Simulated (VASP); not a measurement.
# LiH (Fm-3m) in VASP: a series of runs

Runs on LiH. Level: r2SCAN. Tasks: single point.

Program: VASP 6.6.1. These are calculated values, not measurements. Logs are shortened: lines on timing, memory, paths and dates and some standing lists are left out, and cuts for length are marked.

### 1 The cell of the first run

The structure is cubic, space group Fm-3m (No. 225). Conventional cell: a = 4.074 Å, b = 4.074 Å, c = 4.074 Å, α = 90.00°, β = 90.00°, γ = 90.00°. Li (site symmetry m-3m) has 6 H at 2.04 Å within 2.7 Å. Within 2.7 Å of H (site symmetry m-3m) lie 6 Li at 2.04 Å.

### 2 Single point, r2SCAN

The input, POSCAR:

```
LiH
1.0
    0.0000000000      2.0367500000      2.0367500000
    2.0367500000      0.0000000000      2.0367500000
    2.0367500000      2.0367500000      0.0000000000
Li H
1 1
Direct
    0.0000000000      0.0000000000      0.0000000000
    0.5000000000      0.5000000000      0.5000000000
```

The input, INCAR.step1:

```
SYSTEM = LiH
ALGO     = Normal         ! electronic algorithm
EDIFF    = 1E-5           ! SCF threshold, eV
ENCUT    = 830            ! plane-wave cutoff, eV
GGA      = PE             ! functional
GGA_COMPAT= .False.      
ISMEAR   = 0              ! smearing method
LASPH    = .True.         ! aspherical terms in the spheres
LCHARG   = .False.        ! write CHGCAR
LREAL    = .False.        ! projectors in reciprocal space
LWAVE    = .True.         ! write WAVECAR
NBANDS   = 9              ! bands
NELM     = 120            ! most SCF steps
PREC     = Accurate       ! precision mode
SIGMA    = 0.01           ! smearing width, eV
```

The input, INCAR.step2:

```
SYSTEM = LiH
ALGO     = Normal         ! electronic algorithm
EDIFF    = 1E-6           ! SCF threshold, eV
ENCUT    = 830            ! plane-wave cutoff, eV
GGA_COMPAT= .False.      
ISIF     = 2              ! what is computed and relaxed
ISMEAR   = 0              ! smearing method
ISTART   = 1            
LASPH    = .True.         ! aspherical terms in the spheres
LCHARG   = .False.        ! write CHGCAR
LMIXTAU  = .True.       
LREAL    = .False.        ! projectors in reciprocal space
LWAVE    = .False.        ! write WAVECAR
METAGGA  = R2SCAN         ! meta-GGA
NBANDS   = 9              ! bands
NELM     = 120            ! most SCF steps
PREC     = Accurate       ! precision mode
SIGMA    = 0.01           ! smearing width, eV
```

The input, KPOINTS:

```
k-points
0
Gamma
  8 8 8
  0 0 0
```

Potentials or basis: VASP PAW PBE potentials, release 64 (Li_sv, H).

The run is started by

```sh
> cat potpaw_PBE.64/Li_sv/POTCAR potpaw_PBE.64/H/POTCAR > POTCAR
> cp INCAR.step1 INCAR
> mpirun -np 1 vasp_std > vasp.out
> cp INCAR.step2 INCAR
> mpirun -np 1 vasp_std > vasp.out
```

OUTCAR:

```text
SYSTEM = LiH
   EDIFF = 1E-6
   ENCUT = 830
   ISIF = 2
   ISMEAR = 0
   ISTART = 1
   LASPH = .True.
   LREAL = .False.
   METAGGA = R2SCAN
   NELM = 120
   PREC = Accurate

 ion  position               nearest neighbor table
   1  0.000  0.000  0.000-
   2  0.500  0.500  0.500-

  LATTYP: Found a face centered cubic cell.
 ALAT       =     4.0735000000

  Lattice vectors:

 A1 = (   0.0000000000,   2.0367500000,   2.0367500000)
 A2 = (   2.0367500000,   0.0000000000,   2.0367500000)
 A3 = (   2.0367500000,   2.0367500000,   0.0000000000)

Analysis of symmetry for initial positions (statically):
=====================================================================
 Subroutine PRICEL returns:
 Original cell was already a primitive cell.

 Routine SETGRP: Setting up the symmetry group for a
 face centered cubic supercell.

 Subroutine GETGRP returns: Found 48 space group operations
 (whereof 48 operations were pure point group operations)
 out of a pool of 48 trial point group operations.

The static configuration has the point symmetry O_h .

Analysis of symmetry for dynamics (positions and initial velocities):
=====================================================================
 Subroutine PRICEL returns:
 Original cell was already a primitive cell.

 Routine SETGRP: Setting up the symmetry group for a
 face centered cubic supercell.

 Subroutine GETGRP returns: Found 48 space group operations
 (whereof 48 operations were pure point group operations)
 out of a pool of 48 trial point group operations.

The dynamic configuration has the point symmetry O_h .

 Subroutine INISYM returns: Found 48 space group operations
 (whereof 48 operations are pure point group operations),
 and found     1 'primitive' translations

----------------------------------------------------------------------------------------

                                     Primitive cell

  volume of cell :      16.8983

  direct lattice vectors                    reciprocal lattice vectors
     0.000000000  2.036750000  2.036750000    -0.245489137  0.245489137  0.245489137
     2.036750000  0.000000000  2.036750000     0.245489137 -0.245489137  0.245489137
     2.036750000  2.036750000  0.000000000     0.245489137  0.245489137 -0.245489137

  length of vectors
     2.880399473  2.880399473  2.880399473     0.425199658  0.425199658  0.425199658

  position of ions in fractional coordinates (direct lattice)
     0.000000000  0.000000000  0.000000000
     0.500000000  0.500000000  0.500000000

  ion indices of the primitive-cell ions
   primitive index   ion index
                 1           1
                 2           2

----------------------------------------------------------------------------------------

 KPOINTS: k-points

Automatic generation of k-mesh.
 Grid dimensions read from file:
 generate k-points for:    8    8    8

 Generating k-lattice:

  Cartesian coordinates                     Fractional coordinates (reciprocal lattice)
    -0.030686142  0.030686142  0.030686142     0.125000000  0.000000000  0.000000000
     0.030686142 -0.030686142  0.030686142     0.000000000  0.125000000  0.000000000
     0.030686142  0.030686142 -0.030686142     0.000000000  0.000000000  0.125000000

  Length of vectors
     0.053149957  0.053149957  0.053149957

  Shift w.r.t. Gamma in fractional coordinates (k-lattice)
     0.000000000  0.000000000  0.000000000

 Subroutine IBZKPT returns following result:
 ===========================================

 Found     29 irreducible k-points:

 Following reciprocal coordinates:
            Coordinates               Weight
  0.000000  0.000000  0.000000      1.000000
  0.125000  0.000000  0.000000      8.000000
  0.250000  0.000000  0.000000      8.000000
  0.375000  0.000000  0.000000      8.000000
  0.500000  0.000000  0.000000      4.000000
  0.125000  0.125000  0.000000      6.000000
[... 16 lines left out ...]
  0.500000  0.250000  0.125000     48.000000
 -0.375000  0.250000  0.125000     24.000000
 [... further k-points ...]
   k-points           NKPTS =     29   k-points in BZ     NKDIM =     29   number of bands    NBANDS=      9
   number of dos      NEDOS =    301   number of ions     NIONS =      2
   total plane-waves  NPLWV =  21952
   dimension x,y,z NGX =    28 NGY =   28 NGZ =   28
   dimension x,y,z NGXF=    56 NGYF=   56 NGZF=   56
   ions per type =               1   1
   NGX,Y,Z   is equivalent  to a cutoff of  16.16, 16.16, 16.16 a.u.
   NGXF,Y,Z  is equivalent  to a cutoff of  32.32, 32.32, 32.32 a.u.
 SYSTEM =  LiH
   PREC   = accura    normal or accurate (medium, high low for compatibility)
   ISTART =      1    job   : 0-new  1-cont  2-samecut
   ICHARG =      0    charge: 1-file 2-atom 10-const
   ISPIN  =      1    spin polarized calculation?
   LNONCOLLINEAR =      F non collinear calculations
   LSORBIT =      F    spin-orbit coupling
   LASPH  =      T    aspherical Exc in radial PAW
   ENCUT  =  830.0 eV  61.00 Ry    7.81 a.u.   6.77  6.77  6.77*2*pi/ulx,y,z
   NELM   =    120;   NELMIN=  2; NELMDL=  0     # of ELM steps
   EDIFF  = 0.1E-05   stopping-criterion for ELM
   LREAL  =      F    real-space projection
   EDIFFG = 0.1E-04   stopping-criterion for IOM
   NSW    =      0    number of steps for IOM
   IBRION =     -1    ionic relax: 0-MD 1-quasi-New 2-CG
   NFREE  =      0    steps in history (QN), initial steepest desc. (CG)
   ISIF   =      2    stress and relaxation
   ISYM   =      2    0-nonsym 1-usesym 2-fastsym
   POTIM  = 0.5000    time-step for ionic-motion
   TEBEG  =    0.0;   TEEND  =   0.0 temperature during run
   PSTRESS=    0.0 pullay stress
   NELECT =       4.0000    total number of electrons
   NUPDOWN=      -1.0000    fix difference up-down
   EMIN   =  10.00;   EMAX   =-10.00  energy-range for DOS
   EFERMI =   0.00;   METHOD = LEGACY
   ISMEAR =     0;   SIGMA  =   0.01  broadening in eV -4-tet -1-fermi 0-gaus
   EFERMI_NEDOS =   21; number of points for ismear=-14 and -15
   IALGO  =     38    algorithm
   IMIX   =      4    mixing-type and parameters
     AMIX     =   0.40;   BMIX     =  1.00
     AMIX_MAG =   1.60;   BMIX_MAG =  1.00
  volume/ion in A,a.u.               =       8.45        57.02
  Fermi-wavevector in a.u.,A,eV,Ry     =   1.012699  1.913724 13.953585  1.025560
  Thomas-Fermi vector in A             =   2.145824
   LORBIT       =      0    0 simple, 1 ext, 2 COOP (PROOUT), +10 PAW based schemes
   METAGGA = R2SCAN    functional components
   LHFCALC =     F    Hartree Fock is set to
   AEXX    =    0.0000 exact exchange contribution
   IVDW    =     0    specifies the selected vdW correction
   LEPSILON=     F    determine dielectric tensor
   LRPA    =     F    only Hartree local field effects (RPA)
 non-spin polarized calculation
 Gauss-broadening in eV      SIGMA  =   0.01
  energy-cutoff  :      830.00
  volume of cell :       16.90
 maximum number of plane-waves:       941
   NGX = 13   NGY = 13   NGZ = 13

 number of electron       3.9999999 magnetization

 Free energy of the ion-electron system (eV)
  ---------------------------------------------------
  ext. energy  EPLUGINS =         0.00000000
  ---------------------------------------------------
  free energy    TOTEN  =        -6.81445497 eV

  energy without entropy =       -6.81445497  energy(sigma->0) =       -6.81445497

 E-fermi :  -0.2497     XC(G=0):  -8.6582

 val. band max:       -0.4063577197   @ k =   0.5000   0.5000   0.0000
 cond. band min:       3.1984489124   @ k =   0.5000   0.5000   0.0000
 fundamental gap:      3.6048066321
 Fermi energy:        -0.2497421693

 k-point     1 :       0.0000    0.0000    0.0000
  band No.  band energies     occupation
      1     -46.1766      2.00000
      2      -5.6781      2.00000
      3      16.5644      0.00000
      4      18.4446      0.00000
      5      18.4446      0.00000
      6      18.4446      0.00000
      7      22.8223      0.00000
      8      22.8223      0.00000
      9      22.8223      0.00000

 k-point     2 :       0.1250    0.0000    0.0000
  band No.  band energies     occupation
      1     -46.1712      2.00000
      2      -5.4014      2.00000
      3      14.1631      0.00000
      4      17.0787      0.00000
      5      17.8458      0.00000
      6      17.8459      0.00000
      7      22.7358      0.00000
      8      24.1696      0.00000
      9      24.1696      0.00000

 k-point     3 :       0.2500    0.0000    0.0000
  band No.  band energies     occupation
      1     -46.1581      2.00000
      2      -4.6129      2.00000
      3       9.9317      0.00000
      4      15.5350      0.00000
      5      17.1460      0.00000
      6      17.1460      0.00000
      7      22.3505      0.00000
      8      22.3505      0.00000
      9      24.3186      0.00000

 k-point     4 :       0.3750    0.0000    0.0000
  band No.  band energies     occupation
      1     -46.1450      2.00000
      2      -3.5316      2.00000
      3       6.5415      0.00000
      4      14.4674      0.00000
      5      17.0260      0.00000
      6      17.0260      0.00000
      7      19.9877      0.00000
      8      19.9877      0.00000
      9      26.5862      0.00000
[... 205 lines left out ...]
 k-point    22 :       0.3750    0.2500    0.1250
  band No.  band energies     occupation
      1     -46.1485      2.00000
      2      -3.8438      2.00000
      3       9.7105      0.00000
      4      10.6064      0.00000
      5      14.6058      0.00000
      6      18.4593      0.00000
      7      20.5405      0.00000
      8      23.9275      0.00000
      9      28.0817      0.00000

 k-point    23 :       0.5000    0.2500    0.1250
  band No.  band energies     occupation
      1     -46.1381      2.00000
      2      -2.7001      2.00000
      3       6.7481      0.00000
      4       9.3483      0.00000
      5      13.9182      0.00000
      6      17.5277      0.00000
      7      22.6954      0.00000
      8      24.6981      0.00000
      9      27.4754      0.00000

 k-point    24 :      -0.3750    0.2500    0.1250
  band No.  band energies     occupation
      1     -46.1338      2.00000
      2      -2.0192      2.00000
      3       5.3106      0.00000
      4       9.0438      0.00000
      5      13.6590      0.00000
      6      17.0886      0.00000
      7      23.3120      0.00000
      8      26.6127      0.00000
      9      28.0549      0.00000

 [... further k-points ...]

------------------------ aborting loop because EDIFF is reached ----------------------------------------

  FORCE on cell =-STRESS in cart. coord.  units (eV):
  Direction    XX          YY          ZZ          XY          YZ          ZX
  --------------------------------------------------------------------------------------
  -------------------------------------------------------------------------------------
  Total       -0.1939620     -0.1939620     -0.1939620      0.0000000     -0.0000000      0.0000000
  in kB      -18.3900957    -18.3900957    -18.3900957      0.0000000     -0.0000000      0.0000000
  external PRESSURE =     -18.3900957 kB  Pullay stress =       0.0000000 kB

 VOLUME and BASIS-vectors are now :
 -----------------------------------------------------------------------------
  energy-cutoff  :      830.00
  volume of cell :       16.90
      direct lattice vectors                 reciprocal lattice vectors
     0.000000000  2.036750000  2.036750000    -0.245489137  0.245489137  0.245489137
     2.036750000  0.000000000  2.036750000     0.245489137 -0.245489137  0.245489137
     2.036750000  2.036750000  0.000000000     0.245489137  0.245489137 -0.245489137

 POSITION                                       TOTAL-FORCE (eV/Angst)
 -----------------------------------------------------------------------------------
      0.00000      0.00000      0.00000        -0.000000     -0.000000      0.000000
      2.03675      2.03675      2.03675         0.000000      0.000000     -0.000000
 -----------------------------------------------------------------------------------
    total drift:                                0.000000      0.000000      0.000000

  FREE ENERGIE OF THE ION-ELECTRON SYSTEM (eV)
  ---------------------------------------------------
  free  energy   TOTEN  =        -6.8144549695 eV

  energy  without entropy=       -6.8144549695  energy(sigma->0) =       -6.81445497
```

Run time: 36 s. Hardware: 1 thread of Intel Xeon 8481C, shared host; peak memory 0.16 GiB.

Results:

| Property | Result |
| --- | --- |
| Free energy | -6.8145 eV |
| Pressure | -1.8 GPa |
| Band gap on the k mesh | 3.60 eV |

Caveat: the PAW data sets were made with another functional, which shifts forces and pressure a little. r2SCAN opens gaps a little over a GGA but as a rule still falls short of measured ones.

### 3 Single point, r2SCAN

POSCAR is that of step 2.

The input, INCAR.step1:

```
ALGO     = Normal         # electronic algorithm
EDIFF    = 1E-5           # SCF threshold, eV
ENCUT    = 830            # plane-wave cutoff, eV
GGA      = PE             # functional
GGA_COMPAT= F            
ISMEAR   = 0              # smearing method
LASPH    = T              # aspherical terms in the spheres
LCHARG   = F              # write CHGCAR
LREAL    = F              # projectors in reciprocal space
LWAVE    = T              # write WAVECAR
NBANDS   = 9              # bands
NELM     = 120            # most SCF steps
PREC     = Accurate       # precision mode
SIGMA    = 0.01           # smearing width, eV
```

The input, INCAR.step2:

```
ALGO     = Normal         # electronic algorithm
EDIFF    = 1E-6           # SCF threshold, eV
ENCUT    = 830            # plane-wave cutoff, eV
GGA_COMPAT= F            
ISIF     = 2              # what is computed and relaxed
ISMEAR   = 0              # smearing method
ISTART   = 1            
LASPH    = T              # aspherical terms in the spheres
LCHARG   = F              # write CHGCAR
LMIXTAU  = T            
LREAL    = F              # projectors in reciprocal space
LWAVE    = F              # write WAVECAR
METAGGA  = R2SCAN         # meta-GGA
NBANDS   = 9              # bands
NELM     = 120            # most SCF steps
PREC     = Accurate       # precision mode
SIGMA    = 0.01           # smearing width, eV
```

The input, KPOINTS:

```
k-points
0
Gamma
  8 8 8
```

Potentials or basis: VASP PAW PBE potentials, release 64 (Li_sv, H).

The run is started by

```sh
> cat potpaw_PBE.64/Li_sv/POTCAR potpaw_PBE.64/H/POTCAR > POTCAR
> cp INCAR.step1 INCAR
> mpirun -np 1 vasp_std > vasp.out
> cp INCAR.step2 INCAR
> mpirun -np 1 vasp_std > vasp.out
```

It took 31 s on 1 thread of Intel Xeon 8481C, shared host; peak memory 0.16 GiB.

Results (log left out):

```yaml
Free_energy: -6.8145 eV
Pressure: -1.8 GPa
Band_gap_on_the_k_mesh: 3.60 eV
```

Levels at points of the mesh, in eV from the valence-band top:
```tsv
k point	band 1	band 2	band 3	band 4	band 5
(0.00, 0.00, 0.00)	-45.77	-5.27	16.97	18.85	18.85
(0.50, 0.00, 0.00)	-45.73	-2.50	5.54	14.50	17.66
(0.50, 0.50, 0.00)	-45.72	0.00	3.60	11.48	11.48
```

Caveat: the PAW data sets were made with another functional, which shifts forces and pressure a little. A k mesh can miss the band edges.
